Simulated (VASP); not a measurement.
# GaN (g.b) in VASP: single point with PBEsol+D3(BJ)

Aim: the single point of GaN (g.b) with PBEsol+D3(BJ).

All numbers are computed with VASP 6.6.1; they aren't measurements. Logs are shortened: lines on timing, memory, paths and dates and some standing lists are left out, and cuts for length are marked.

### 1 The cell of the first run

The cell holds a slab with vacuum, 2 atoms: a = 3.148 Å, b = 3.148 Å, c = 21.320 Å, α = 90.00°, β = 90.00°, γ = 120.00°.

### 2 Single point, PBEsol+D3(BJ)

Input file INCAR:

```
SYSTEM = GaN
PREC = Accurate
ENCUT = 520
EDIFF = 1E-6
ISMEAR = 0
SIGMA = 0.04
LREAL = .False.
LASPH = .True.
NELM = 120
ALGO = Normal
ISIF = 2
LWAVE = .False.
LCHARG = .False.
LDIPOL = .True.
IDIPOL = 3
DIPOL = 0.5 0.5 0.640
GGA = PS
IVDW = 12
NBANDS = 16
GGA_COMPAT = .False.
NELMDL = -8
```

Input file KPOINTS:

```
regular mesh
0
Gamma
  12 12 1
  0 0 0
```

Input file POSCAR:

```
GaN
1.0
    3.1477923293      0.0000000000      0.0000000000
   -1.5738961646      2.7260681230      0.0000000000
    0.0000000000      0.0000000000     21.3200000000
Ga N
1 1
Direct
    0.3333333333      0.6666666667      0.6388484822
    0.0000000000      0.0000000000      0.6406815287
```

Potentials or basis: VASP PAW PBE potentials, release 64 (Ga_d, N).

Run with:

```
$ cat potpaw_PBE.64/Ga_d/POTCAR potpaw_PBE.64/N/POTCAR > POTCAR
$ mpirun -np 1 vasp_std > vasp.out
```

OUTCAR:

```text
SYSTEM = GaN
   PREC = Accurate
   ENCUT = 520
   EDIFF = 1E-6
   ISMEAR = 0
   LREAL = .False.
   LASPH = .True.
   NELM = 120
   ISIF = 2
   GGA = PS
   IVDW = 12
   NELMDL = -8
 IVDW          = 12

 ion  position               nearest neighbor table
   1  0.333  0.667  0.639-   2 1.82   2 1.82   2 1.82
   2  0.000  0.000  0.641-   1 1.82   1 1.82   1 1.82

  LATTYP: Found a hexagonal cell.
 ALAT       =     3.1477923293
 C/A-ratio  =     6.7730008113

  Lattice vectors:

 A1 = (   3.1477923293,   0.0000000000,   0.0000000000)
 A2 = (  -1.5738961646,   2.7260681230,   0.0000000000)
 A3 = (   0.0000000000,   0.0000000000,  21.3200000000)

Analysis of symmetry for initial positions (statically):
=====================================================================
 Subroutine PRICEL returns:
 Original cell was already a primitive cell.

 Routine SETGRP: Setting up the symmetry group for a
 hexagonal supercell.

 Subroutine GETGRP returns: Found  6 space group operations
 (whereof  6 operations were pure point group operations)
 out of a pool of 24 trial point group operations.

The static configuration has the point symmetry C_3v.

Analysis of symmetry for dynamics (positions and initial velocities):
=====================================================================
 Subroutine PRICEL returns:
 Original cell was already a primitive cell.

 Routine SETGRP: Setting up the symmetry group for a
 hexagonal supercell.

 Subroutine GETGRP returns: Found  6 space group operations
 (whereof  6 operations were pure point group operations)
 out of a pool of 24 trial point group operations.

The dynamic configuration has the point symmetry C_3v.

 Subroutine INISYM returns: Found  6 space group operations
 (whereof  6 operations are pure point group operations),
 and found     1 'primitive' translations

----------------------------------------------------------------------------------------

                                     Primitive cell

  volume of cell :     182.9490

  direct lattice vectors                    reciprocal lattice vectors
     3.147792329  0.000000000  0.000000000     0.317682965  0.183414345  0.000000000
    -1.573896165  2.726068123  0.000000000     0.000000000  0.366828691  0.000000000
     0.000000000  0.000000000 21.320000000     0.000000000  0.000000000  0.046904315

  length of vectors
     3.147792329  3.147792329 21.320000000     0.366828691  0.366828691  0.046904315

  position of ions in fractional coordinates (direct lattice)
[... 81 lines left out ...]
   POTIM  = 0.5000    time-step for ionic-motion
   TEBEG  =    0.0;   TEEND  =   0.0 temperature during run
   PSTRESS=    0.0 pullay stress
   NELECT =      18.0000    total number of electrons
   NUPDOWN=      -1.0000    fix difference up-down
   EMIN   =  10.00;   EMAX   =-10.00  energy-range for DOS
   EFERMI =   0.00;   METHOD = LEGACY
   ISMEAR =     0;   SIGMA  =   0.04  broadening in eV -4-tet -1-fermi 0-gaus
   EFERMI_NEDOS =   21; number of points for ismear=-14 and -15
   IALGO  =     38    algorithm
   IMIX   =      4    mixing-type and parameters
     AMIX     =   0.40;   BMIX     =  1.00
     AMIX_MAG =   1.60;   BMIX_MAG =  1.00
  volume/ion in A,a.u.               =      91.47       617.30
  Fermi-wavevector in a.u.,A,eV,Ry     =   0.755769  1.428196  7.771466  0.571187
  Thomas-Fermi vector in A             =   1.853738
   LORBIT       =      0    0 simple, 1 ext, 2 COOP (PROOUT), +10 PAW based schemes
   GGA     = PS    functional components
   LHFCALC =     F    Hartree Fock is set to
   AEXX    =    0.0000 exact exchange contribution
   IVDW    =    12    specifies the selected vdW correction
   LEPSILON=     F    determine dielectric tensor
   LRPA    =     F    only Hartree local field effects (RPA)
 non-spin polarized calculation
 Gauss-broadening in eV      SIGMA  =   0.04
  energy-cutoff  :      520.00
  volume of cell :      182.95
 maximum number of plane-waves:      4956
 NGX is ok and might be reduce to    24
   NGX = 11   NGY = 11   NGZ = 79

 dipolmoment           0.000000      0.000000     -0.000001 electrons x Angstroem

 number of electron      18.0000011 magnetization

 dipolmoment           0.000000      0.000000      0.011387 electrons x Angstroem

 Free energy of the ion-electron system (eV)
  ---------------------------------------------------
  ext. energy  EPLUGINS =         0.00000000
  ---------------------------------------------------
  free energy    TOTEN  =       -12.24066836 eV

  energy without entropy =      -12.24066836  energy(sigma->0) =      -12.24066836

 E-fermi :  -3.9069     XC(G=0):  -2.1058

 val. band max:       -4.1117508364   @ k =   0.3333   0.3333   0.0000
 cond. band min:      -1.5937452233   @ k =   0.0000   0.0000   0.0000
 fundamental gap:      2.5180056131
 Fermi energy:        -3.9068609260

 k-point     1 :       0.0000    0.0000    0.0000
  band No.  band energies     occupation
      1     -19.6063      2.00000
      2     -17.3954      2.00000
      3     -17.3954      2.00000
      4     -17.0558      2.00000
      5     -17.0558      2.00000
      6     -16.4129      2.00000
[... 338 lines left out ...]
      3     -17.1844      2.00000
      4     -17.1217      2.00000
      5     -17.0282      2.00000
      6     -14.7916      2.00000
[... 8 lines left out ...]
     15       7.4530      0.00000
     16       7.7546      0.00000

------------------------ aborting loop because EDIFF is reached ----------------------------------------

 vacuum level on the upper side and lower side of the slab       (xc-potential included)        -0.037        -0.272

 Edisp (eV)   -0.13393

 E8    (eV) :    -0.0875

  FORCE on cell =-STRESS in cart. coord.  units (eV):
  Direction    XX          YY          ZZ          XY          YZ          ZX
  --------------------------------------------------------------------------------------
  -------------------------------------------------------------------------------------
  Total       1.02455     1.02455    -0.02169     0.00000     0.00000    -0.00000
  in kB       8.97252     8.97252    -0.18992     0.00000     0.00000    -0.00000
  external pressure =        5.92 kB  Pullay stress =        0.00 kB

 VOLUME and BASIS-vectors are now :
 -----------------------------------------------------------------------------
  energy-cutoff  :      520.00
  volume of cell :      182.95
      direct lattice vectors                 reciprocal lattice vectors
     3.147792329  0.000000000  0.000000000     0.317682965  0.183414345  0.000000000
    -1.573896165  2.726068123  0.000000000     0.000000000  0.366828691  0.000000000
     0.000000000  0.000000000 21.320000000     0.000000000  0.000000000  0.046904315

 POSITION                                       TOTAL-FORCE (eV/Angst)
 -----------------------------------------------------------------------------------
     -0.00000      1.81738     13.62025         0.000000     -0.000000      0.139878
      0.00000      0.00000     13.65933        -0.000000      0.000000     -0.139878
 -----------------------------------------------------------------------------------
    total drift:                               -0.000004      0.000004      0.000124

  FREE ENERGIE OF THE ION-ELECTRON SYSTEM (eV)
  ---------------------------------------------------
  free  energy   TOTEN  =       -12.3745955447 eV

  energy  without entropy=      -12.3745955447  energy(sigma->0) =      -12.37459554

 vacuum level on the upper side and lower side of the slab         1.232         0.990
```

stdout:

```text
POSCAR found type information on POSCAR GaN
 POSCAR found :  2 types and       2 ions
 scaLAPACK will be used
 -----------------------------------------------------------------------------
|                                                                             |
|                                                                             |
|     You enforced a specific xc type in the INCAR file but a different       |
|     I HOPE YOU KNOW WHAT YOU ARE DOING!                                     |
|                                                                             |
 -----------------------------------------------------------------------------

 LDA part: xc-table for (Slater+PW92), standard interpolation
 POSCAR, INCAR and KPOINTS ok, starting setup
 FFT: planning ... GRIDC
 FFT: planning ... GRID_SOFT
 FFT: planning ... GRID
 WAVECAR not read
 entering main loop
```

It took 3.4 min on 1 thread of Intel Xeon 8259CL, shared host; peak memory 0.3 GiB.

What came out:

```
Free energy                : -12.3746 eV
Largest force              : 0.140 eV/Å
Band gap on the k mesh     : 2.52 eV, indirect (least direct gap 2.68 eV)
Dispersion energy per atom : -0.067 eV
```

Forces in eV/Å, atoms in the order of the input:
```
Ga   0.000  0.000  0.140
N    0.000  0.000 -0.140
```

Levels at points of the mesh, in eV from the valence-band top:
```csv
k point,band 5,band 6,band 7,band 8,band 9,band 10,band 11,band 12,band 13,band 14
"(0.00, 0.00, 0.00)",-12.94,-12.30,-2.79,-0.16,-0.16,2.52,4.92,5.27,5.72,6.09
"(0.50, 0.00, 0.00)",-12.91,-11.11,-6.27,-2.12,-0.37,4.83,5.62,8.54,9.50,9.88
```

Caveat: the PAW data sets were made with another functional, which shifts forces and pressure a little.
